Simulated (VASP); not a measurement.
# AcS in VASP: single point with PBE

Aim: the single point of AcS with PBE.

Program: VASP 6.6.1. These are calculated values, not measurements. Logs are shortened: lines on timing, memory, paths and dates and some standing lists are left out, and cuts for length are marked.

## (1) The cell of the first run

The typed cell holds 8 atoms: a = 5.061 Å, b = 5.062 Å, c = 13.402 Å, α = 90.01°, β = 90.00°, γ = 90.00°.

## (2) Single point, PBE

Input file INCAR:

```
SYSTEM = AcS
PREC = Accurate
ENCUT = 520
EDIFF = 1E-7
ISMEAR = 0
SIGMA = 0.05
LREAL = .FALSE.
LASPH = .TRUE.
NELM = 100
ALGO = Normal
ISIF = 2
LWAVE = .FALSE.
LCHARG = .FALSE.
GGA = PE
NBANDS = 44
```

Input file KPOINTS:

```
regular mesh
0
G
  5 5 2
  0 0 0
```

Input file POSCAR:

```
AcS
1.0
    5.0607480764     -0.0000914447     -0.0000314355
   -0.0000914447      5.0623254324     -0.0002862386
   -0.0000826100     -0.0007522117     13.4017216786
Ac S
4 4
Direct
    0.4957058987     -0.0162607403      0.1097375584
   -0.0058727025      0.4853648606      0.3925991389
    0.4941382330     -0.0145630033      0.6099146064
   -0.0042782108      0.4837182189      0.8924180564
   -0.0042980969     -0.0162532420      0.0010699790
    0.4957093104      0.4837223960      0.0011045139
   -0.0058669234     -0.0145950539      0.5012073609
    0.4941271683      0.4853901323      0.5012795953
```

Potentials or basis: VASP PAW PBE potentials, release 64 (Ac, S).

The run is started by

```sh
$ cat potpaw_PBE.64/Ac/POTCAR potpaw_PBE.64/S/POTCAR > POTCAR
$ mpirun -np 1 vasp_std > vasp.out
```

OUTCAR:

```text
SYSTEM = AcS
   PREC = Accurate
   ENCUT = 520
   EDIFF = 1E-7
   ISMEAR = 0
   LREAL = .FALSE.
   LASPH = .TRUE.
   NELM = 100
   ISIF = 2
   GGA = PE

 ion  position               nearest neighbor table
   1  0.496  0.984  0.110-   5 2.92   5 2.92   6 2.92   6 2.92
   2  0.994  0.485  0.393-   8 2.92   8 2.92   7 2.92   7 2.92
   3  0.494  0.985  0.610-   7 2.92   7 2.92   8 2.92   8 2.92
   4  0.996  0.484  0.892-   6 2.92   6 2.92   5 2.92   5 2.92
   5  0.996  0.984  0.001-   1 2.92   1 2.92   4 2.92   4 2.92
   6  0.496  0.484  0.001-   4 2.92   4 2.92   1 2.92   1 2.92
   7  0.994  0.985  0.501-   2 2.92   3 2.92   3 2.92   2 2.92
   8  0.494  0.485  0.501-   2 2.92   2 2.92   3 2.92   3 2.92

  LATTYP: Found a simple monoclinic cell.
 ALAT       =    14.3264989248
 B/A-ratio  =     0.3532438807
 C/A-ratio  =     1.9040152099
 COS(beta)  =    -0.9848155157

  Lattice vectors:

 A1 = (   0.0000088347,  -5.0630776441,  13.4020079172)
 A2 = (  -5.0607480764,   0.0000914447,   0.0000314355)
 A3 = (   0.0000737753,   5.0638298558, -26.8037295958)

Analysis of symmetry for initial positions (statically):
=====================================================================
 Subroutine PRICEL returns:
 Original cell was already a primitive cell.

 Routine SETGRP: Setting up the symmetry group for a
 simple monoclinic supercell.

 Subroutine GETGRP returns: Found  1 space group operations
 (whereof  1 operations were pure point group operations)
 out of a pool of  4 trial point group operations.

The static configuration has the point symmetry C_1 .

Analysis of symmetry for dynamics (positions and initial velocities):
=====================================================================
 Subroutine PRICEL returns:
 Original cell was already a primitive cell.

 Routine SETGRP: Setting up the symmetry group for a
 simple monoclinic supercell.

 Subroutine GETGRP returns: Found  1 space group operations
 (whereof  1 operations were pure point group operations)
 out of a pool of  4 trial point group operations.

The dynamic configuration has the point symmetry C_1 .

 Subroutine INISYM returns: Found  1 space group operations
 (whereof  1 operations are pure point group operations),
 and found     1 'primitive' translations

----------------------------------------------------------------------------------------

                                     Primitive cell

  volume of cell :     343.3408

  direct lattice vectors                    reciprocal lattice vectors
     5.060748076 -0.000091445 -0.000031436     0.197599245  0.000003569  0.000001218
    -0.000091445  5.062325432 -0.000286239     0.000003569  0.197537676  0.000011087
    -0.000082610 -0.000752212 13.401721679     0.000000464  0.000004219  0.074617279

  length of vectors
     5.060748077  5.062325441 13.401721700     0.197599245  0.197537677  0.074617279

  position of ions in fractional coordinates (direct lattice)
     0.495705899  0.983739260  0.109737558
     0.994127298  0.485364861  0.392599139
     0.494138233  0.985436997  0.609914606
     0.995721789  0.483718219  0.892418056
     0.995701903  0.983746758  0.001069979
     0.495709310  0.483722396  0.001104514
     0.994133077  0.985404946  0.501207361
     0.494127168  0.485390132  0.501279595

  ion indices of the primitive-cell ions
   primitive index   ion index
                 1           1
                 2           2
                 3           3
                 4           4
                 5           5
                 6           6
                 7           7
                 8           8

----------------------------------------------------------------------------------------

 KPOINTS: regular mesh

Automatic generation of k-mesh.
 Grid dimensions read from file:
 generate k-points for:    5    5    2

 Generating k-lattice:

  Cartesian coordinates                     Fractional coordinates (reciprocal lattice)
     0.039519849  0.000000714  0.000000244     0.200000000  0.000000000  0.000000000
     0.000000714  0.039507535  0.000002217    -0.000000000  0.200000000 -0.000000000
     0.000000232  0.000002110  0.037308639     0.000000000 -0.000000000  0.500000000

  Length of vectors
     0.039519849  0.039507535  0.037308639

  Shift w.r.t. Gamma in fractional coordinates (k-lattice)
     0.000000000  0.000000000  0.000000000

 -----------------------------------------------------------------------------
|                                                                             |
|           W    W    AA    RRRRR   N    N  II  N    N   GGGG   !!!           |
|           W    W   A  A   R    R  NN   N  II  NN   N  G    G  !!!           |
|           W    W  A    A  R    R  N N  N  II  N N  N  G       !!!           |
|           W WW W  AAAAAA  RRRRR   N  N N  II  N  N N  G  GGG   !            |
|           WW  WW  A    A  R   R   N   NN  II  N   NN  G    G                |
|           W    W  A    A  R    R  N    N  II  N    N   GGGG   !!!           |
|                                                                             |
|     Your reciprocal lattice and k-lattice belong to different lattice       |
|     classes:                                                                |
|                                                                             |
|        The reciprocal lattice is triclinic,                                 |
|        whereas your k-lattice is simple monoclinic.                         |
|                                                                             |
|     Results are often still useful ...                                      |
|                                                                             |
 -----------------------------------------------------------------------------

 Subroutine IBZKPT returns following result:
 ===========================================

 Found     26 irreducible k-points:

 Following reciprocal coordinates:
            Coordinates               Weight
  0.000000  0.000000  0.000000      1.000000
  0.200000  0.000000  0.000000      2.000000
  0.400000  0.000000  0.000000      2.000000
 -0.000000  0.200000 -0.000000      2.000000
  0.200000  0.200000 -0.000000      2.000000
  0.400000  0.200000 -0.000000      2.000000
[... 16 lines left out ...]
  0.200000  0.400000  0.500000      2.000000
  0.400000  0.400000  0.500000      2.000000
 [... further k-points ...]
   k-points           NKPTS =     26   k-points in BZ     NKDIM =     26   number of bands    NBANDS=     44
   number of dos      NEDOS =    301   number of ions     NIONS =      8
   total plane-waves  NPLWV = 160000
   dimension x,y,z NGX =    40 NGY =   40 NGZ =  100
   dimension x,y,z NGXF=    80 NGYF=   80 NGZF=  200
   ions per type =               4   4
   NGX,Y,Z   is equivalent  to a cutoff of  13.14, 13.14, 12.40 a.u.
   NGXF,Y,Z  is equivalent  to a cutoff of  26.28, 26.27, 24.81 a.u.
 SYSTEM =  AcS
   PREC   = accura    normal or accurate (medium, high low for compatibility)
   ISTART =      0    job   : 0-new  1-cont  2-samecut
   ICHARG =      2    charge: 1-file 2-atom 10-const
   ISPIN  =      1    spin polarized calculation?
   LNONCOLLINEAR =      F non collinear calculations
   LSORBIT =      F    spin-orbit coupling
   LASPH  =      T    aspherical Exc in radial PAW
   ENCUT  =  520.0 eV  38.22 Ry    6.18 a.u.   9.41  9.41 24.92*2*pi/ulx,y,z
   NELM   =    100;   NELMIN=  2; NELMDL= -5     # of ELM steps
   EDIFF  = 0.1E-06   stopping-criterion for ELM
   LREAL  =      F    real-space projection
   EDIFFG = 0.1E-05   stopping-criterion for IOM
   NSW    =      0    number of steps for IOM
   IBRION =     -1    ionic relax: 0-MD 1-quasi-New 2-CG
   NFREE  =      0    steps in history (QN), initial steepest desc. (CG)
   ISIF   =      2    stress and relaxation
   ISYM   =      2    0-nonsym 1-usesym 2-fastsym
   POTIM  = 0.5000    time-step for ionic-motion
   TEBEG  =    0.0;   TEEND  =   0.0 temperature during run
   PSTRESS=    0.0 pullay stress
   NELECT =      68.0000    total number of electrons
   NUPDOWN=      -1.0000    fix difference up-down
   EMIN   =  10.00;   EMAX   =-10.00  energy-range for DOS
[... 5 lines left out ...]
     AMIX     =   0.40;   BMIX     =  1.00
     AMIX_MAG =   1.60;   BMIX_MAG =  1.00
  volume/ion in A,a.u.               =      42.92       289.62
  Fermi-wavevector in a.u.,A,eV,Ry     =   0.954266  1.803301 12.389780  0.910623
  Thomas-Fermi vector in A             =   2.082997
   LORBIT       =      0    0 simple, 1 ext, 2 COOP (PROOUT), +10 PAW based schemes
   GGA     = PE    functional components
   LHFCALC =     F    Hartree Fock is set to
   AEXX    =    0.0000 exact exchange contribution
   IVDW    =     0    specifies the selected vdW correction
   LEPSILON=     F    determine dielectric tensor
   LRPA    =     F    only Hartree local field effects (RPA)
 non-spin polarized calculation
 Gauss-broadening in eV      SIGMA  =   0.05
  energy-cutoff  :      520.00
  volume of cell :      343.34
 maximum number of plane-waves:      9286
 NGX is ok and might be reduce to    40
   NGX = 19   NGY = 19   NGZ = 49

 number of electron      67.9999999 magnetization

 Free energy of the ion-electron system (eV)
  ---------------------------------------------------
  ext. energy  EPLUGINS =         0.00000000
  ---------------------------------------------------
  free energy    TOTEN  =       -44.81885435 eV

  energy without entropy =      -44.80438307  energy(sigma->0) =      -44.81161871

 E-fermi :   4.0953     XC(G=0):  -7.9917

 val. band max:        4.0825888687   @ k =   0.4000   0.0000   0.5000
 cond. band min:       4.0987215778   @ k =  -0.4000   0.4000   0.5000
 fundamental gap:      0.0161327091
 Fermi energy:         4.0953215224

 k-point     1 :       0.0000    0.0000    0.0000
  band No.  band energies     occupation
      1     -32.0953      2.00000
      2     -32.0942      2.00000
      3     -32.0826      2.00000
      4     -32.0814      2.00000
      5     -12.3820      2.00000
      6     -12.3576      2.00000
[... 1117 lines left out ...]
     43       6.3153      0.00000
     44       6.3328      0.00000

 [... further k-points ...]

------------------------ aborting loop because EDIFF is reached ----------------------------------------

  FORCE on cell =-STRESS in cart. coord.  units (eV):
  Direction    XX          YY          ZZ          XY          YZ          ZX
  --------------------------------------------------------------------------------------
  -------------------------------------------------------------------------------------
  Total       -0.1471788     -0.1704302     -0.1448652      0.0016279      0.0008302      0.0006228
  in kB       -0.6868002     -0.7953015     -0.6760038      0.0075966      0.0038739      0.0029062
  external PRESSURE =      -0.7193685 kB  Pullay stress =       0.0000000 kB

 VOLUME and BASIS-vectors are now :
 -----------------------------------------------------------------------------
  energy-cutoff  :      520.00
  volume of cell :      343.34
      direct lattice vectors                 reciprocal lattice vectors
     5.060748076 -0.000091445 -0.000031436     0.197599245  0.000003569  0.000001218
    -0.000091445  5.062325432 -0.000286239     0.000003569  0.197537676  0.000011087
    -0.000082610 -0.000752212 13.401721679     0.000000464  0.000004219  0.074617279

 POSITION                                       TOTAL-FORCE (eV/Angst)
 -----------------------------------------------------------------------------------
      2.50854      4.97988      1.47038        -0.000149      0.000922     -0.004407
      5.03095      2.45669      5.26133         0.000251     -0.000114      0.004006
      2.50057      4.98810      8.17361         0.000274     -0.000409     -0.005142
      5.03898      2.44798     11.95977        -0.000599      0.000200      0.005065
      5.03891      4.97995      0.01403        -0.000427      0.000155     -0.000424
      2.50862      2.44871      0.01465        -0.000301      0.000252      0.002009
      5.03093      4.98797      6.71673         0.000397     -0.000816     -0.001157
      2.50057      2.45678      6.71786         0.000554     -0.000189      0.000051
 -----------------------------------------------------------------------------------
    total drift:                                0.000002     -0.000014      0.000139

  FREE ENERGIE OF THE ION-ELECTRON SYSTEM (eV)
  ---------------------------------------------------
  free  energy   TOTEN  =       -44.8188543514 eV

  energy  without entropy=      -44.8043830745  energy(sigma->0) =      -44.81161871
```

Wall time 4.6 min (1 thread of AMD EPYC 9R45 (Zen 5), shared host); peak memory 0.57 GiB.

What came out:

* Free energy: -44.8189 eV
* Pressure: -0.1 GPa
* Largest force: 0.005 eV/Å
* Band gap on the k mesh: zero (bands 34 and 35 overlap by 0.11 eV)

Forces on the atoms (eV/Å):
```
Ac   0.000  0.001 -0.004
Ac   0.000  0.000  0.004
Ac   0.000  0.000 -0.005
Ac  -0.001  0.000  0.005
S    0.000  0.000  0.000
S    0.000  0.000  0.002
S    0.000 -0.001 -0.001
S    0.001  0.000  0.000
```

Levels at points of the mesh, in eV from the Fermi level:
```csv
k point,band 31,band 32,band 33,band 34,band 35,band 36,band 37,band 38
"(0.00, 0.00, 0.00)",-2.68,-2.68,-1.33,-0.57,0.89,0.96,1.04,1.44
"(0.00, 0.00, 0.50)",-2.71,-2.71,-1.03,-1.03,1.00,1.00,1.44,1.44
```

Caveat: spin-orbit coupling is left out, which moves the levels of the heavy elements.
